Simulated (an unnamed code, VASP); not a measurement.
# ZrSi2: VASP beside the unnamed code

Contents of INCAR:

```
PREC = Accurate
ENCUT = 520
EDIFF = 1E-6
ISMEAR = -1
SIGMA = 0.05
LREAL = F
LASPH = T
NELM = 60
ALGO = Normal
ISIF = 2
LWAVE = F
LCHARG = T
GGA = PE
LELF = T
LVHAR = T
NBANDS = 29
```

File KPOINTS:

```
Automatic mesh
0
Gamma
  7 7 7
```

The input POSCAR:

```
ZrSi2
1.0
    1.8151730594     -7.2171006560      0.0000000000
    1.8151730594      7.2171006560      0.0000000000
    0.0000000000      0.0000000000      3.5970401912
Zr Si
2 4
Direct
    0.1054000000      0.8946000000      0.2500000000
    0.8946000000      0.1054000000      0.7500000000
    0.7504000000      0.2496000000      0.2500000000
    0.2496000000      0.7504000000      0.7500000000
    0.4478000000      0.5522000000      0.2500000000
    0.5522000000      0.4478000000      0.7500000000
```

File input.yaml:

```yaml
crystal:
  lattice:
    - [1.8151730594, -7.217100656, 0.0]
    - [1.8151730594, 7.217100656, 0.0]
    - [0.0, 0.0, 3.5970401912]
  atoms:
    - { symbol: Zr, position: [0.1054, 0.8946, 0.25] }
    - { symbol: Zr, position: [0.8946, 0.1054, 0.75] }
    - { symbol: Si, position: [0.7504, 0.2496, 0.25] }
    - { symbol: Si, position: [0.2496, 0.7504, 0.75] }
    - { symbol: Si, position: [0.4478, 0.5522, 0.25] }
    - { symbol: Si, position: [0.5522, 0.4478, 0.75] }
hamiltonian:
  xc: pbe
  pseudopotentials: { kind: paw }
kpoints:
  mp_grid: { grid: [7, 7, 7] }
scf:
  occupations: { method: fermi_dirac, width: 0.05 }
output:
  forces: true
  stress: true
  eigenvalues: true
  write_density: true
  write_potential: true
  elf: true
  volumetric_format: npy
```

Alike in both runs: task single point; functional PBE; k mesh 7 × 7 × 7; occupations fermi-dirac, width 0.05 eV; no spin polarisation.

|  | VASP | unnamed code |
| --- | --- | --- |
| version | VASP 6.6.1 | unnamed code |
| potentials or method | VASP PAW PBE potentials, release 64 (Zr_sv, Si) | unnamed-code PAW |
| plane-wave cutoff (eV) | 520 | 420 |
| valence electrons in the cell | 40 | 40 |

|  | VASP | unnamed code | unnamed code less VASP |
| --- | --- | --- | --- |
| gap on the k mesh at the Fermi level (eV) | none | none | - |
| pressure (GPa) | 10.3 | 10.3 | -0.03 |
| traceless stress, the component that is largest in VASP (GPa) | 1.08 | 1.10 | +0.023 |
| rms of the force components (eV/Å) | 0.140 | 0.144 | +0.0044 |

Atom by atom the forces differ by 0.005 eV/Å (rms over components). A gap of «none» marks a metal or a gap that the smearing closes. With one functional, cell and mesh, what is left measures potentials, basis and numerics.

Time and hardware:

|  | VASP | unnamed code |
| --- | --- | --- |
| wall time | not given | 4.9 s |
| run on | 1 core | 2 threads |
| processor | Intel Xeon Platinum 8259CL (Skylake/Cascade Lake) | Arm Neoverse V2 |
| launch command | `mpirun -np 1 vasp_std > vasp.out` | `dft run input.yaml --threads 2 --pin off --max-ram 5120MiB --backend cpu --events-out ev --progress --plain --runs-dir out` |

Each run was timed once on a shared host, so it is rough. A run may also have computed things that aren't shown. The unnamed code was a development build.
